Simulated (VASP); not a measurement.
# S (Fm-3m) in VASP: further runs

S is run at these levels: PBE, PBEsol; tasks: electric field gradients.

All numbers are computed with VASP 6.6.1; they aren't measurements. Logs are shortened: lines on timing, memory, paths and dates and some standing lists are left out, and cuts for length are marked.

### 1 The cell of the first run

Symmetry: Fm-3m, No. 225, cubic system. Conventional cell: a = 3.988 Å, b = 3.988 Å, c = 3.988 Å, α = 90.00°, β = 90.00°, γ = 90.00°. Within 3.7 Å of S (site symmetry m-3m) lie 12 S at 2.82 Å.

### 2 Electric field gradients, PBE

The input, INCAR:

```
SYSTEM = S
PREC     = Accurate       ! precision mode
ENCUT    = 520            ! plane-wave cutoff, eV
EDIFF    = 1E-8           ! SCF threshold, eV
ISMEAR   = -1             ! smearing method
SIGMA    = 0.03           ! smearing width, eV
LREAL    = .False.        ! projectors in reciprocal space
LASPH    = .True.         ! aspherical terms in the spheres
NELM     = 60             ! most SCF steps
ALGO     = Normal         ! electronic algorithm
ISIF     = 2              ! what is computed and relaxed
LWAVE    = .False.        ! write WAVECAR
LCHARG   = .False.        ! write CHGCAR
GGA      = PE             ! functional
LEFG     = .True.       
NBANDS   = 9              ! bands
```

The input, KPOINTS:

```
Automatic mesh
0
Gamma
  16 16 16
  0 0 0
```

The input, POSCAR:

```
S
1.0
    0.0000000000      1.9939585068      1.9939585068
    1.9939585068      0.0000000000      1.9939585068
    1.9939585068      1.9939585068      0.0000000000
S
1
Direct
    0.0000000000      0.0000000000      0.0000000000
```

Potentials or basis: VASP PAW PBE potentials, release 64 (S).

Command:

```sh
$ cat potpaw_PBE.64/S/POTCAR > POTCAR
$ mpirun -np 1 vasp_std > vasp.out
```

OUTCAR:

```text
SYSTEM = S
   PREC = Accurate
   ENCUT = 520
   EDIFF = 1E-8
   ISMEAR = -1
   LREAL = .False.
   LASPH = .True.
   NELM = 60
   ISIF = 2
   GGA = PE

 ion  position               nearest neighbor table
   1  0.000  0.000  0.000-

  LATTYP: Found a face centered cubic cell.
 ALAT       =     3.9879170136

  Lattice vectors:

 A1 = (   0.0000000000,   1.9939585068,   1.9939585068)
 A2 = (   1.9939585068,   0.0000000000,   1.9939585068)
 A3 = (   1.9939585068,   1.9939585068,   0.0000000000)

Analysis of symmetry for initial positions (statically):
=====================================================================
 Subroutine PRICEL returns:
 Original cell was already a primitive cell.

 Routine SETGRP: Setting up the symmetry group for a
 face centered cubic supercell.

 Subroutine GETGRP returns: Found 48 space group operations
 (whereof 48 operations were pure point group operations)
 out of a pool of 48 trial point group operations.

The static configuration has the point symmetry O_h .

Analysis of symmetry for dynamics (positions and initial velocities):
=====================================================================
 Subroutine PRICEL returns:
 Original cell was already a primitive cell.

 Routine SETGRP: Setting up the symmetry group for a
 face centered cubic supercell.

 Subroutine GETGRP returns: Found 48 space group operations
 (whereof 48 operations were pure point group operations)
 out of a pool of 48 trial point group operations.

The dynamic configuration has the point symmetry O_h .

 Subroutine INISYM returns: Found 48 space group operations
 (whereof 48 operations are pure point group operations),
 and found     1 'primitive' translations

----------------------------------------------------------------------------------------

                                     Primitive cell

  volume of cell :      15.8554

  direct lattice vectors                    reciprocal lattice vectors
     0.000000000  1.993958507  1.993958507    -0.250757475  0.250757475  0.250757475
     1.993958507  0.000000000  1.993958507     0.250757475 -0.250757475  0.250757475
     1.993958507  1.993958507  0.000000000     0.250757475  0.250757475 -0.250757475

  length of vectors
     2.819883163  2.819883163  2.819883163     0.434324687  0.434324687  0.434324687

  position of ions in fractional coordinates (direct lattice)
     0.000000000  0.000000000  0.000000000

  ion indices of the primitive-cell ions
   primitive index   ion index
                 1           1

----------------------------------------------------------------------------------------

 KPOINTS: Automatic mesh

Automatic generation of k-mesh.
 Grid dimensions read from file:
 generate k-points for:   16   16   16

 Generating k-lattice:

  Cartesian coordinates                     Fractional coordinates (reciprocal lattice)
    -0.015672342  0.015672342  0.015672342     0.062500000  0.000000000  0.000000000
     0.015672342 -0.015672342  0.015672342     0.000000000  0.062500000  0.000000000
     0.015672342  0.015672342 -0.015672342     0.000000000  0.000000000  0.062500000

  Length of vectors
     0.027145293  0.027145293  0.027145293

  Shift w.r.t. Gamma in fractional coordinates (k-lattice)
     0.000000000  0.000000000  0.000000000

 Subroutine IBZKPT returns following result:
 ===========================================

 Found    145 irreducible k-points:

 Following reciprocal coordinates:
            Coordinates               Weight
  0.000000  0.000000  0.000000      1.000000
  0.062500  0.000000  0.000000      8.000000
  0.125000  0.000000  0.000000      8.000000
  0.187500  0.000000  0.000000      8.000000
  0.250000  0.000000  0.000000      8.000000
  0.312500  0.000000  0.000000      8.000000
[... 16 lines left out ...]
 -0.125000  0.062500  0.000000     24.000000
 -0.062500  0.062500  0.000000     12.000000
 [... further k-points ...]
   k-points           NKPTS =    145   k-points in BZ     NKDIM =    145   number of bands    NBANDS=      9
   number of dos      NEDOS =    301   number of ions     NIONS =      1
   total plane-waves  NPLWV =  13824
   dimension x,y,z NGX =    24 NGY =   24 NGZ =   24
   dimension x,y,z NGXF=    48 NGYF=   48 NGZF=   48
   ions per type =               1
   NGX,Y,Z   is equivalent  to a cutoff of  14.15, 14.15, 14.15 a.u.
   NGXF,Y,Z  is equivalent  to a cutoff of  28.30, 28.30, 28.30 a.u.
 SYSTEM =  S
   PREC   = accura    normal or accurate (medium, high low for compatibility)
   ISTART =      0    job   : 0-new  1-cont  2-samecut
   ICHARG =      2    charge: 1-file 2-atom 10-const
   ISPIN  =      1    spin polarized calculation?
   LNONCOLLINEAR =      F non collinear calculations
   LSORBIT =      F    spin-orbit coupling
   LASPH  =      T    aspherical Exc in radial PAW
   ENCUT  =  520.0 eV  38.22 Ry    6.18 a.u.   5.24  5.24  5.24*2*pi/ulx,y,z
   NELM   =     60;   NELMIN=  2; NELMDL= -5     # of ELM steps
   EDIFF  = 0.1E-07   stopping-criterion for ELM
   LREAL  =      F    real-space projection
   EDIFFG = 0.1E-06   stopping-criterion for IOM
   NSW    =      0    number of steps for IOM
   IBRION =     -1    ionic relax: 0-MD 1-quasi-New 2-CG
   NFREE  =      0    steps in history (QN), initial steepest desc. (CG)
   ISIF   =      2    stress and relaxation
   ISYM   =      2    0-nonsym 1-usesym 2-fastsym
   POTIM  = 0.5000    time-step for ionic-motion
   TEBEG  =    0.0;   TEEND  =   0.0 temperature during run
   PSTRESS=    0.0 pullay stress
   NELECT =       6.0000    total number of electrons
   NUPDOWN=      -1.0000    fix difference up-down
   EMIN   =  10.00;   EMAX   =-10.00  energy-range for DOS
   EFERMI =   0.00;   METHOD = LEGACY
   ISMEAR =    -1;   SIGMA  =   0.03  broadening in eV -4-tet -1-fermi 0-gaus
   EFERMI_NEDOS =   21; number of points for ismear=-14 and -15
   IALGO  =     38    algorithm
   IMIX   =      4    mixing-type and parameters
     AMIX     =   0.40;   BMIX     =  1.00
     AMIX_MAG =   1.60;   BMIX_MAG =  1.00
  volume/ion in A,a.u.               =      15.86       107.00
  Fermi-wavevector in a.u.,A,eV,Ry     =   1.184129  2.237680 19.077575  1.402162
  Thomas-Fermi vector in A             =   2.320350
   LORBIT       =      0    0 simple, 1 ext, 2 COOP (PROOUT), +10 PAW based schemes
   GGA     = PE    functional components
   LHFCALC =     F    Hartree Fock is set to
   AEXX    =    0.0000 exact exchange contribution
   IVDW    =     0    specifies the selected vdW correction
   LEPSILON=     F    determine dielectric tensor
   LRPA    =     F    only Hartree local field effects (RPA)
 non-spin polarized calculation
  energy-cutoff  :      520.00
  volume of cell :       15.86
 maximum number of plane-waves:       444
 NGX is ok and might be reduce to    24
   NGX = 11   NGY = 11   NGZ = 11

 number of electron       5.9999999 magnetization

 Free energy of the ion-electron system (eV)
  ---------------------------------------------------
  ext. energy  EPLUGINS =         0.00000000
  ---------------------------------------------------
  free energy    TOTEN  =        -2.83609568 eV

  energy without entropy =       -2.83443183  energy(sigma->0) =       -2.83526376

 E-fermi :   7.4453     XC(G=0): -11.1701

 val. band max:        7.4317849460   @ k =  -0.4375   0.3125   0.0000
 cond. band min:       7.4528497944   @ k =  -0.3750   0.1250   0.0000
 fundamental gap:      0.0210648484
 Fermi energy:         7.4453085487

 k-point     1 :       0.0000    0.0000    0.0000
  band No.  band energies     occupation
      1      -9.2735      2.00000
      2      10.6094      0.00000
      3      10.6094      0.00000
      4      10.6094      0.00000
      5      19.5401      0.00000
      6      19.5401      0.00000
      7      19.5401      0.00000
      8      21.7858      0.00000
      9      24.8609      0.00000

 k-point     2 :       0.0625    0.0000    0.0000
  band No.  band energies     occupation
      1      -9.1812      2.00000
      2      10.0864      0.00000
      3      10.5399      0.00000
      4      10.5399      0.00000
      5      19.3604      0.00000
      6      19.7016      0.00000
      7      19.7016      0.00000
      8      22.0964      0.00000
      9      24.5709      0.00000
[... 253 lines left out ...]
 k-point    24 :      -0.0625    0.0625    0.0000
  band No.  band energies     occupation
      1      -9.0279      2.00000
      2       9.4973      0.00000
      3      10.0756      0.00000
      4      10.5847      0.00000
      5      19.0962      0.00000
      6      19.7990      0.00000
      7      20.0922      0.00000
      8      22.5263      0.00000
      9      23.7652      0.00000

 [... further k-points ...]

------------------------ aborting loop because EDIFF is reached ----------------------------------------

  FORCE on cell =-STRESS in cart. coord.  units (eV):
  Direction    XX          YY          ZZ          XY          YZ          ZX
  --------------------------------------------------------------------------------------
  -------------------------------------------------------------------------------------
  Total       -0.0129459     -0.0129459     -0.0129459     -0.0000000      0.0000000     -0.0000000
  in kB       -1.3081671     -1.3081671     -1.3081671     -0.0000000      0.0000000     -0.0000000
  external PRESSURE =      -1.3081671 kB  Pullay stress =       0.0000000 kB

 VOLUME and BASIS-vectors are now :
 -----------------------------------------------------------------------------
  energy-cutoff  :      520.00
  volume of cell :       15.86
      direct lattice vectors                 reciprocal lattice vectors
     0.000000000  1.993958507  1.993958507    -0.250757475  0.250757475  0.250757475
     1.993958507  0.000000000  1.993958507     0.250757475 -0.250757475  0.250757475
     1.993958507  1.993958507  0.000000000     0.250757475  0.250757475 -0.250757475

 POSITION                                       TOTAL-FORCE (eV/Angst)
 -----------------------------------------------------------------------------------
      0.00000      0.00000      0.00000         0.000000      0.000000      0.000000
 -----------------------------------------------------------------------------------
    total drift:                                0.000000     -0.000000     -0.000000

  FREE ENERGIE OF THE ION-ELECTRON SYSTEM (eV)
  ---------------------------------------------------
  free  energy   TOTEN  =        -2.8360956849 eV

  energy  without entropy=       -2.8344318296  energy(sigma->0) =       -2.83526376

 Electric field gradients (V/A^2)
---------------------------------------------------------------------
 ion       V_xx      V_yy      V_zz      V_xy      V_xz      V_yz
---------------------------------------------------------------------
   1      -0.000    -0.000     0.000    -0.000    -0.000    -0.000
---------------------------------------------------------------------

 Electric field gradients after diagonalization (V/A^2)
 (convention: |V_zz| > |V_xx| > |V_yy|)
----------------------------------------------------------------------
 ion       V_xx      V_yy      V_zz     asymmetry (V_yy - V_xx)/ V_zz
----------------------------------------------------------------------
   1       0.000     0.000    -0.001       0.000
----------------------------------------------------------------------

           NMR quadrupolar parameters

 Cq : quadrupolar parameter    Cq=e*Q*V_zz/h
 eta: asymmetry parameters     (V_yy - V_xx)/ V_zz
 Q  : nuclear electric quadrupole moment in mb (millibarn)
----------------------------------------------------------------------
 ion       Cq(MHz)       eta       Q (mb)
----------------------------------------------------------------------
   1      -0.000       0.000       1.000
----------------------------------------------------------------------
```

Wall time 14 s (1 thread of Intel Xeon Platinum 8488C (Sapphire Rapids), shared host); peak memory 0.14 GiB.

What came out:

```yaml
Free_energy: -2.8361 eV
Pressure: -0.1 GPa
Band_gap_on_the_k_mesh: zero (band 3 reaches 10.61 eV, above the bottom of band 4 at 4.91 eV)
```

Caveat: without QUAD_EFG the Cq values of the log hold for a quadrupole moment of 1 mb, not for the nuclei.

### 3 Electric field gradients, PBEsol

The input, INCAR:

```
SYSTEM = S
  PREC = Accurate
  ENCUT = 520
  EDIFF = 1E-8
  ISMEAR = -1
  SIGMA = 0.03
  LREAL = .FALSE.
  LASPH = .TRUE.
  NELM = 100
  ALGO = Normal
  ISIF = 2
  LWAVE = .FALSE.
  LCHARG = .FALSE.
  GGA = PS
  LEFG = .TRUE.
  NBANDS = 9
```

The input, KPOINTS:

```
regular mesh
0
G
  16 16 16
  0 0 0
```

POSCAR is that of step 2.

Potentials or basis: VASP PAW PBE potentials, release 64 (S).

Command:

```sh
$ cat potpaw_PBE.64/S/POTCAR > POTCAR
$ mpirun -np 1 vasp_std > vasp.out
```

OUTCAR:

```text
SYSTEM = S
   PREC = Accurate
   ENCUT = 520
   EDIFF = 1E-8
   ISMEAR = -1
   LREAL = .FALSE.
   LASPH = .TRUE.
   NELM = 100
   ISIF = 2
   GGA = PS

 ion  position               nearest neighbor table
   1  0.000  0.000  0.000-

  LATTYP: Found a face centered cubic cell.
 ALAT       =     3.9879170136

  Lattice vectors:

 A1 = (   0.0000000000,   1.9939585068,   1.9939585068)
[... 495 lines left out ...]
    total drift:                                0.000000      0.000000     -0.000000

  FREE ENERGIE OF THE ION-ELECTRON SYSTEM (eV)
  ---------------------------------------------------
  free  energy   TOTEN  =        -3.3276577527 eV

  energy  without entropy=       -3.3259883345  energy(sigma->0) =       -3.32682304

 Electric field gradients (V/A^2)
---------------------------------------------------------------------
 ion       V_xx      V_yy      V_zz      V_xy      V_xz      V_yz
---------------------------------------------------------------------
   1       0.000    -0.000    -0.000    -0.000    -0.000    -0.000
---------------------------------------------------------------------

 Electric field gradients after diagonalization (V/A^2)
 (convention: |V_zz| > |V_xx| > |V_yy|)
----------------------------------------------------------------------
 ion       V_xx      V_yy      V_zz     asymmetry (V_yy - V_xx)/ V_zz
----------------------------------------------------------------------
   1       0.000     0.000    -0.001       0.000
----------------------------------------------------------------------

           NMR quadrupolar parameters

 Cq : quadrupolar parameter    Cq=e*Q*V_zz/h
 eta: asymmetry parameters     (V_yy - V_xx)/ V_zz
 Q  : nuclear electric quadrupole moment in mb (millibarn)
----------------------------------------------------------------------
 ion       Cq(MHz)       eta       Q (mb)
----------------------------------------------------------------------
   1      -0.000       0.000       1.000
----------------------------------------------------------------------
```

Run time: 15 s. Hardware: 1 thread of Intel Xeon Platinum 8488C (Sapphire Rapids), shared host; peak memory 0.14 GiB.

What came out:

```
Free energy            : -3.3277 eV
Pressure               : -5.1 GPa
Band gap on the k mesh : zero (band 3 reaches 10.59 eV, above the bottom of band 4 at 4.82 eV)
```

Levels at points of the mesh, in eV from the Fermi level:
```tsv
k point	band 1	band 2	band 3	band 4	band 5	band 6	band 7	band 8
(0.00, 0.00, 0.00)	-16.73	3.20	3.20	3.20	12.09	12.09	12.09	14.17
(0.50, 0.00, 0.00)	-12.61	-7.48	1.90	1.90	9.37	11.29	11.29	16.91
(0.50, 0.50, 0.00)	-10.95	-6.47	-0.85	-0.85	5.25	5.81	21.95	23.29
```

Caveat: without QUAD_EFG the Cq values of the log hold for a quadrupole moment of 1 mb, not for the nuclei; the PAW data sets were made with another functional, which shifts forces and pressure a little.
